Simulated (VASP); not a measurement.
# Pt (P-1) in VASP: notebook

Pt is run at these levels: PBEsol; tasks: single point.

Everything below comes from runs of VASP 6.6.1. Logs are shortened: lines on timing, memory, paths and dates and some standing lists are left out, and cuts for length are marked.

**1. The cell of the first run**

The typed cell holds 2 atoms: a = 2.819 Å, b = 2.754 Å, c = 4.960 Å, α = 90.68°, β = 88.29°, γ = 122.19°.

**2. Single point, PBEsol**

File INCAR:

```
ALGO     = Normal         # electronic algorithm
EDIFF    = 1E-6           # SCF threshold, eV
ENCUT    = 500            # plane-wave cutoff, eV
GGA      = PS             # functional
GGA_COMPAT= False        
ISIF     = 2              # what is computed and relaxed
ISMEAR   = -1             # smearing method
LASPH    = True           # aspherical terms in the spheres
LCHARG   = True           # write CHGCAR
LELF     = True           # ELF
LREAL    = False          # projectors in reciprocal space
LVHAR    = True         
LWAVE    = False          # write WAVECAR
NBANDS   = 17             # bands
NELM     = 120            # most SCF steps
PREC     = Accurate       # precision mode
SIGMA    = 0.1            # smearing width, eV
```

File KPOINTS:

```
k-points
0
Gamma
  8 8 4
```

File POSCAR:

```
Pt
1.0
    2.8183600000     -0.0342900000      0.0423300000
   -1.4388800000      2.3484900000     -0.0162400000
    0.0734700000      0.0098800000      4.9593600000
Pt
2
Direct
    0.6968253298      0.3656113561      0.7541636961
    0.3326500000      0.6506400000      0.2484200000
```

Potentials or basis: VASP PAW PBE potentials, release 64 (Pt).

The run is started by

```console
cat potpaw_PBE.64/Pt/POTCAR > POTCAR
mpirun -np 1 vasp_std > vasp.out
```

OUTCAR:

```text
EDIFF = 1E-6
   ENCUT = 500
   GGA = PS
   ISIF = 2
   ISMEAR = -1
   LASPH = True
   LREAL = False
   NELM = 120
   PREC = Accurate

 ion  position               nearest neighbor table
   1  0.697  0.366  0.754-   2 2.89   2 2.90   2 2.92   2 2.96   2 3.00   2 3.02
   2  0.333  0.651  0.248-   1 2.89   1 2.90   1 2.92   1 2.96   1 3.00   1 3.02

  LATTYP: Found a triclinic cell.
 ALAT       =     2.8188864331
 B/A-ratio  =     0.9770799882
 C/A-ratio  =     1.7595295645
 COS(alpha) =     0.0119355597
 COS(beta)  =     0.0298006501
 COS(gamma) =     0.5327796720

  Lattice vectors:

 A1 = (  -2.8183600000,   0.0342900000,  -0.0423300000)
 A2 = (  -1.4388800000,   2.3484900000,  -0.0162400000)
 A3 = (  -0.0734700000,  -0.0098800000,  -4.9593600000)

Analysis of symmetry for initial positions (statically):
=====================================================================
 Subroutine PRICEL returns:
 Original cell was already a primitive cell.

 Routine SETGRP: Setting up the symmetry group for a
 triclinic supercell.

 Subroutine GETGRP returns: Found  2 space group operations
 (whereof  1 operations were pure point group operations)
 out of a pool of  2 trial point group operations.

The static configuration has the point symmetry C_1 .
 The point group associated with its full space group is S_2 .

Analysis of symmetry for dynamics (positions and initial velocities):
=====================================================================
 Subroutine PRICEL returns:
 Original cell was already a primitive cell.

 Routine SETGRP: Setting up the symmetry group for a
 triclinic supercell.

 Subroutine GETGRP returns: Found  2 space group operations
 (whereof  1 operations were pure point group operations)
 out of a pool of  2 trial point group operations.

The dynamic configuration has the point symmetry C_1 .
 The point group associated with its full space group is S_2 .

 Subroutine INISYM returns: Found  2 space group operations
 (whereof  1 operations are pure point group operations),
 and found     1 'primitive' translations

----------------------------------------------------------------------------------------

                                     Primitive cell

  volume of cell :      32.5734

  direct lattice vectors                    reciprocal lattice vectors
     2.818360000 -0.034290000  0.042330000     0.357567322  0.219035787 -0.005733511
    -1.438880000  2.348490000 -0.016240000     0.005233562  0.429005586 -0.000932194
[... 80 lines left out ...]
   LNONCOLLINEAR =      F non collinear calculations
   LSORBIT =      F    spin-orbit coupling
   LASPH  =      T    aspherical Exc in radial PAW
   ENCUT  =  500.0 eV  36.75 Ry    6.06 a.u.   5.14  5.02  9.04*2*pi/ulx,y,z
   NELM   =    120;   NELMIN=  2; NELMDL= -5     # of ELM steps
   EDIFF  = 0.1E-05   stopping-criterion for ELM
   LREAL  =      F    real-space projection
   EDIFFG = 0.1E-04   stopping-criterion for IOM
   NSW    =      0    number of steps for IOM
   IBRION =     -1    ionic relax: 0-MD 1-quasi-New 2-CG
   NFREE  =      0    steps in history (QN), initial steepest desc. (CG)
   ISIF   =      2    stress and relaxation
   ISYM   =      2    0-nonsym 1-usesym 2-fastsym
   POTIM  = 0.5000    time-step for ionic-motion
   TEBEG  =    0.0;   TEEND  =   0.0 temperature during run
   PSTRESS=    0.0 pullay stress
   NELECT =      20.0000    total number of electrons
   NUPDOWN=      -1.0000    fix difference up-down
   EMIN   =  10.00;   EMAX   =-10.00  energy-range for DOS
   EFERMI =   0.00;   METHOD = LEGACY
   ISMEAR =    -1;   SIGMA  =   0.10  broadening in eV -4-tet -1-fermi 0-gaus
   EFERMI_NEDOS =   21; number of points for ismear=-14 and -15
   IALGO  =     38    algorithm
   IMIX   =      4    mixing-type and parameters
     AMIX     =   0.40;   BMIX     =  1.00
     AMIX_MAG =   1.60;   BMIX_MAG =  1.00
  volume/ion in A,a.u.               =      16.29       109.91
  Fermi-wavevector in a.u.,A,eV,Ry     =   1.391438  2.629437 26.342252  1.936101
  Thomas-Fermi vector in A             =   2.515277
   LORBIT       =      0    0 simple, 1 ext, 2 COOP (PROOUT), +10 PAW based schemes
   GGA     = PS    functional components
   LHFCALC =     F    Hartree Fock is set to
   AEXX    =    0.0000 exact exchange contribution
   IVDW    =     0    specifies the selected vdW correction
   LEPSILON=     F    determine dielectric tensor
   LRPA    =     F    only Hartree local field effects (RPA)
 non-spin polarized calculation
  energy-cutoff  :      500.00
  volume of cell :       32.57
 maximum number of plane-waves:       843
 NGX is ok and might be reduce to    24

 number of electron      20.0000000 magnetization

 Free energy of the ion-electron system (eV)
  ---------------------------------------------------
  ext. energy  EPLUGINS =         0.00000000
  ---------------------------------------------------
  free energy    TOTEN  =       -13.63250898 eV

  energy without entropy =      -13.51145886  energy(sigma->0) =      -13.57198392

 E-fermi :   9.6196     XC(G=0): -13.1633

 val. band max:        9.6190489385   @ k =   0.0000  -0.3750   0.2500
 cond. band min:       9.6204837360   @ k =  -0.2500   0.2500   0.0000
 fundamental gap:      0.0014347974
 Fermi energy:         9.6196280949

 k-point     1 :       0.0000    0.0000    0.0000
  band No.  band energies     occupation
      1       0.2076      2.00000
      2       2.6984      2.00000
      3       5.6072      2.00000
      4       5.8886      2.00000
      5       6.2822      2.00000
      6       6.8568      2.00000
[... 457 lines left out ...]
      4       6.0184      2.00000
      5       6.2141      2.00000
      6       6.5523      2.00000
[... 9 lines left out ...]
     16      21.4415      0.00000
     17      22.9332      0.00000

 [... further k-points ...]
[... 5 lines left out ...]
  --------------------------------------------------------------------------------------
  -------------------------------------------------------------------------------------
  Total       -3.4681207     -1.3280857     -4.0844971      0.6750551      0.0077601      0.0014762
  in kB     -170.5855647    -65.3242119   -200.9031095     33.2037627      0.3816944      0.0726088
  external PRESSURE =    -145.6042954 kB  Pullay stress =       0.0000000 kB

 VOLUME and BASIS-vectors are now :
 -----------------------------------------------------------------------------
  energy-cutoff  :      500.00
  volume of cell :       32.57
      direct lattice vectors                 reciprocal lattice vectors
     2.818360000 -0.034290000  0.042330000     0.357567322  0.219035787 -0.005733511
    -1.438880000  2.348490000 -0.016240000     0.005233562  0.429005586 -0.000932194
     0.073470000  0.009880000  4.959360000    -0.003034833 -0.000464724  0.201684806

 POSITION                                       TOTAL-FORCE (eV/Angst)
 -----------------------------------------------------------------------------------
      1.49324      0.84219      3.76373         0.007556      0.007301     -0.140402
      0.01959      1.51907      1.23552        -0.007556     -0.007301      0.140402
 -----------------------------------------------------------------------------------
    total drift:                               -0.000002      0.000003     -0.000004

  FREE ENERGIE OF THE ION-ELECTRON SYSTEM (eV)
  ---------------------------------------------------
  free  energy   TOTEN  =       -13.6325089834 eV

  energy  without entropy=      -13.5114588612  energy(sigma->0) =      -13.57198392
```

stdout:

```text
POSCAR found type information on POSCAR Pt
 POSCAR found :  1 types and       2 ions
 scaLAPACK will be used
 -----------------------------------------------------------------------------
|                                                                             |
|                                                                             |
|     You enforced a specific xc type in the INCAR file but a different       |
|     I HOPE YOU KNOW WHAT YOU ARE DOING!                                     |
|                                                                             |
 -----------------------------------------------------------------------------

 LDA part: xc-table for (Slater+PW92), standard interpolation
 POSCAR, INCAR and KPOINTS ok, starting setup
 FFT: planning ... GRIDC
 FFT: planning ... GRID_SOFT
 FFT: planning ... GRID
 WAVECAR not read
 entering main loop
```

It took 47 s on 1 thread of Intel Xeon (Emerald Rapids), shared host; peak memory 0.19 GiB.

Results:

```
Free energy            : -13.6325 eV
Pressure               : -14.6 GPa
Largest force          : 0.141 eV/Å
Band gap on the k mesh : zero (bands 10 and 11 overlap by 1.29 eV)
```

Forces on the atoms (eV/Å):
```
Pt   0.008  0.007 -0.140
Pt  -0.008 -0.007  0.140
```

Caveat: the stress differs along the axes, from -20 to -7 GPa; the PAW data sets were made with another functional, which shifts forces and pressure a little; spin-orbit coupling is left out, which moves the levels of the heavy elements.

(Part 1 of 2 ends here.)
